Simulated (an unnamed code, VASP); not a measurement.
**One calculation of InP, two programs**

```xyz
2
Lattice="0.0000 2.9800 2.9800 2.9800 0.0000 2.9800 2.9800 2.9800 0.0000" Properties=species:S:1:pos:R:3 pbc="T T T"
In    0.0346    0.0346    0.0346
P     1.4900    1.4900    1.4900
```

Alike in both runs: task single point; functional PBE; k mesh 4 × 4 × 4; occupations fermi-dirac, width 0.05 eV; no spin polarisation.

```csv
,VASP,unnamed code
version,VASP 6.6.1,unnamed-code development build
potentials or method,"VASP PAW PBE potentials, release 64 (In_d, P)","plane waves, PAW datasets (generated hard set"
plane-wave cutoff (eV),520,700
valence electrons in the cell,18,26
```

VASP gave:

| Item | Value |
| --- | --- |
| gap on the k mesh at the Fermi level (eV) | 0.36 |
| least direct gap on the mesh (eV) | 0.36 |
| rms of the force components (eV/Å) | 0.278 |

What did the unnamed code give for the same quantities?

gap on the k mesh at the Fermi level (eV): 0.36; least direct gap on the mesh (eV): 0.36; rms of the force components (eV/Å): 0.280.

Atom by atom the forces differ by 0.002 eV/Å (rms over components). VASP's potentials hold 18 valence electrons a cell and the unnamed code's 26, so a difference there can come from the potentials and not from the codes. The unnamed code's warnings: cutoff auto derived.

The k mesh is coarse, so the values compare programs but aren't converged.

Wall times: unnamed code, 2.7 s on one thread (processor not recorded). Each time covers all that its run computed. The hosts were shared, so the times are rough.
